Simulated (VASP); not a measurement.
# C in VASP: notebook, part 2 of 2

VASP 6.6.1.

## (4) Vibrations by perturbation theory, PBE

This run uses another cell than the first one, of 8.41 Å³/atom.

The input, INCAR:

```
  ALGO = Fast
  EDIFF = 1E-8
  ENCUT = 520
  GGA = PE
  IBRION = 8
  ISIF = 2
  ISMEAR = -1
  KPAR = 4
  LASPH = True
  LCHARG = False
  LREAL = False
  LWAVE = False
  NBANDS = 16
  NELM = 100
  NSW = 1
  PREC = Accurate
  SIGMA = 0.15
```

The input, KPOINTS:

```
k-points
0
Gamma
  20 20 8
```

The input, POSCAR:

```
C
1.0
    1.2275281106     -2.1244108170      0.0000000000
    1.2275281106      2.1244108170      0.0000000000
    0.0000000000      0.0000000000      6.4500563801
C
4
Direct
    0.0833072515      0.9166927485      0.7500000000
    0.5833072515      0.4166927485      0.2500000000
    0.9166927485      0.0833072515      0.2500000000
    0.4166927485      0.5833072515      0.7500000000
```

Potentials or basis: VASP PAW PBE potentials, release 64 (C).

The run is started by

```bash
$ cat potpaw_PBE.64/C/POTCAR > POTCAR
$ mpirun -np 4 vasp_std > vasp.out
```

OUTCAR:

```text
EDIFF = 1E-8
   ENCUT = 520
   GGA = PE
   IBRION = 8
   ISIF = 2
   ISMEAR = -1
   LASPH = True
   LREAL = False
   NELM = 100
   NSW = 1
   PREC = Accurate

 ion  position               nearest neighbor table
   1  0.083  0.917  0.750-   4 1.42   4 1.42   4 1.42
   2  0.583  0.417  0.250-   3 1.42   3 1.42   3 1.42
   3  0.917  0.083  0.250-   2 1.42   2 1.42   2 1.42
   4  0.417  0.583  0.750-   1 1.42   1 1.42   1 1.42

  LATTYP: Found a base centered orthorhombic cell.
 ALAT       =     2.4550562212
 B/A-ratio  =     1.7306412771
 C/A-ratio  =     2.6272540418

  Lattice vectors:

 A1 = (   1.2275281106,  -2.1244108170,   0.0000000000)
 A2 = (   1.2275281106,   2.1244108170,   0.0000000000)
 A3 = (   0.0000000000,   0.0000000000,   6.4500563801)

Analysis of symmetry for initial positions (statically):
=====================================================================
 Subroutine PRICEL returns following result:

  LATTYP: Found a face centered orthorhombic cell.
 ALAT       =     2.4550562212
 B/A-ratio  =     1.7306412771
 C/A-ratio  =     2.6272540418

  Lattice vectors:

 A1 = (   0.0000000000,  -2.1244108170,  -3.2250281901)
[... 718 lines left out ...]
  --------------------------------------------------------------------------------
  x    -0.00000     0.00000    -0.00000   -11.96772     0.00000     0.00000
  y   -12.38185    12.56552    -0.04551     0.00000     0.00000     0.00000
  z     0.00000    -0.00000    -0.00000     0.00000     0.19508     0.00000

 SECOND DERIVATIVES (NOT SYMMETRIZED)
 ------------------------------------
               1X          1Y          1Z          2X          2Y          2Z          3X          3Y          3Z          4X          4Y          4Z
  1X   -56.149312    0.000000    0.000000    0.619137    0.000000    0.000000   -0.537800    0.000000    0.000000   56.067975    0.000000    0.000000
  1Y     0.000000  -55.328714    0.000000    0.000000   -0.134012    0.000000    0.000000    0.063080    0.000000    0.000000   55.399646    0.000000
  1Z     0.000000   -0.000000  -16.862945    0.000000    0.000000    0.410057    0.000000    0.000000    0.233411    0.000000    0.000000   16.219477
  2X     0.619137    0.000000    0.000000  -56.149312    0.000000    0.000000   56.067975    0.000000    0.000000   -0.537800    0.000000    0.000000
  2Y     0.000000   -0.134012    0.000000    0.000000  -55.328714    0.000000    0.000000   55.399646    0.000000    0.000000    0.063080    0.000000
  2Z     0.000000    0.000000    0.410057    0.000000   -0.000000  -16.862945    0.000000    0.000000   16.219477    0.000000    0.000000    0.233411
  3X    -0.537800    0.000000    0.000000   56.067975    0.000000    0.000000  -56.149312    0.000000    0.000000    0.619137    0.000000    0.000000
  3Y     0.000000    0.063080    0.000000    0.000000   55.399646    0.000000    0.000000  -55.328714    0.000000    0.000000   -0.134012    0.000000
  3Z     0.000000    0.000000    0.233411    0.000000    0.000000   16.219477    0.000000   -0.000000  -16.862945    0.000000    0.000000    0.410057
  4X    56.067975    0.000000    0.000000   -0.537800    0.000000    0.000000    0.619137    0.000000    0.000000  -56.149312    0.000000    0.000000
  4Y     0.000000   55.399646    0.000000    0.000000    0.063080    0.000000    0.000000   -0.134012    0.000000    0.000000  -55.328714    0.000000
  4Z     0.000000    0.000000   16.219477    0.000000    0.000000    0.233411    0.000000    0.000000    0.410057    0.000000   -0.000000  -16.862945

 Eigenvectors and eigenvalues of the dynamical matrix
 ----------------------------------------------------

   1 f  =   48.030633 THz   301.785366 2PiTHz 1602.129455 cm-1   198.638647 meV
             X         Y         Z           dx          dy          dz
      1.227528  1.770453  4.837542    -0.500000    0.000000   -0.000000
      1.227528 -0.353958  1.612514     0.500000    0.000000   -0.000000
      1.227528 -1.770453  1.612514    -0.500000   -0.000000    0.000000
      1.227528  0.353958  4.837542     0.500000    0.000000   -0.000000
[... 57 lines left out ...]
  10 f  =    0.000001 THz     0.000004 2PiTHz    0.000022 cm-1     0.000003 meV
             X         Y         Z           dx          dy          dz
      1.227528  1.770453  4.837542     0.278108    0.194695   -0.367083
      1.227528 -0.353958  1.612514     0.278108    0.194695   -0.367083
      1.227528 -1.770453  1.612514     0.278108    0.194695   -0.367083
      1.227528  0.353958  4.837542     0.278108    0.194695   -0.367083

  11 f/i=    0.000001 THz     0.000004 2PiTHz    0.000022 cm-1     0.000003 meV
             X         Y         Z           dx          dy          dz
      1.227528  1.770453  4.837542     0.286728   -0.409618   -0.000025
      1.227528 -0.353958  1.612514     0.286728   -0.409618   -0.000025
      1.227528 -1.770453  1.612514     0.286728   -0.409618   -0.000025
      1.227528  0.353958  4.837542     0.286728   -0.409618   -0.000025

  12 f/i=    1.699009 THz    10.675187 2PiTHz   56.672834 cm-1     7.026533 meV
             X         Y         Z           dx          dy          dz
      1.227528  1.770453  4.837542     0.000000   -0.500000    0.000000
      1.227528 -0.353958  1.612514    -0.000000    0.500000    0.000000
      1.227528 -1.770453  1.612514    -0.000000    0.500000    0.000000
      1.227528  0.353958  4.837542     0.000000   -0.500000    0.000000

--------------------------------------------------------------------------------------------------------

 ELASTIC MODULI CONTR FROM IONIC RELAXATION (kBar)
 Direction    XX          YY          ZZ          XY          YZ          ZX
 --------------------------------------------------------------------------------
 XX        -263.2977    267.2033     -0.9678      0.0000     -0.0000      0.0000
 YY         267.2033   -271.1668      0.9821     -0.0000      0.0000      0.0000
 ZZ          -0.9678      0.9821     -0.0036      0.0000     -0.0000      0.0000
 XY           0.0000     -0.0000      0.0000   -245.6807      0.0000      0.0000
 YZ          -0.0000      0.0000     -0.0000      0.0000     -0.2203      0.0000
 ZX           0.0000      0.0000      0.0000      0.0000      0.0000      0.0000
 --------------------------------------------------------------------------------
```

OSZICAR:

```text
N       E                     dE             d eps       ncg     rms          rms(c)
DAV:   1     0.311837881082E+02    0.31184E+02   -0.80132E+03 17808   0.929E+02
DAV:   2    -0.366942525178E+02   -0.67878E+02   -0.62022E+02 25136   0.190E+02
DAV:   3    -0.392027688543E+02   -0.25085E+01   -0.24970E+01 23136   0.334E+01
DAV:   4    -0.392224461854E+02   -0.19677E-01   -0.19669E-01 22464   0.353E+00
[... 61 lines left out ...]
RMM:   8    -0.138808800503E+00    0.42338E-06   -0.97274E-10 48084   0.514E-04    0.584E-05
RMM:   9    -0.138809322722E+00   -0.52222E-06    0.48020E-09 48281   0.191E-04    0.156E-05
RMM:  10    -0.138809312203E+00    0.10519E-07    0.47045E-09 50920   0.122E-04    0.374E-06
RMM:  11    -0.138809331308E+00   -0.19104E-07    0.29171E-09 52558   0.988E-05    0.324E-07
RMM:  12    -0.138809332829E+00   -0.15211E-08    0.24181E-09 52504   0.950E-05    0.174E-07
 Linear response finished
```

Wall time 9 min (4 MPI ranks of Oxide Virtual Turin-like, shared host); peak memory 0.9 GiB.

Results:

```yaml
Highest_phonon_frequency_at_Γ: 1602 cm⁻¹
Most_unstable_mode: 57i cm⁻¹
```

Phonon frequencies in cm⁻¹ (negative: imaginary):
```tsv
q point	frequencies
(0.000, 0.000, 0.000)	-57 0 0 0 61 171 863 868 1582 1585 1586 1602
```

Caveat: the cell stands under pressure or tension, which shifts response properties; some modes are imaginary; this functional lacks dispersion, which binds layers or chains, so the pressure and a relaxed spacing across them are unreliable.
